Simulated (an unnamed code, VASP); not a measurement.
# Two plane-wave programs on CaMnP

```
P Mn Ca
1.0
     4.28559    0.00000    0.00000
     0.00000    4.28559    0.00000
     0.00000    0.00000    7.32088
P Mn Ca
2 2 2
Direct
  0.25000 0.25000 0.71180
  0.75000 0.75000 0.28820
  0.75000 0.25000 0.50000
  0.25000 0.75000 0.50000
  0.25000 0.25000 0.16360
  0.75000 0.75000 0.83640
```

Alike in both runs: task single point; functional PBE; k mesh 8 × 8 × 5; occupations gaussian, width 0.1611 eV; no spin polarisation.

|  | VASP | unnamed code |
| --- | --- | --- |
| version | VASP 6.6.1 | unnamed code |
| potentials or method | VASP PAW PBE potentials, release 64 (P, Mn_pv, Ca_sv) | PAW plane waves |
| plane-wave cutoff (eV) | 500 | 420 |
| valence electrons in the cell | 56 | 60 |

|  | VASP | unnamed code | unnamed code less VASP |
| --- | --- | --- | --- |
| pressure (GPa) | -17.2 | -17.2 | -0.07 |
| traceless stress, the component that is largest in VASP (GPa) | 1.56 | 1.61 | +0.048 |
| rms of the force components (eV/Å) | 0.706 | 0.709 | +0.0023 |

Atom by atom the forces differ by 0.002 eV/Å (rms over components). VASP's potentials hold 56 valence electrons a cell and the unnamed code's 60, so a difference there can come from the potentials and not from the codes.
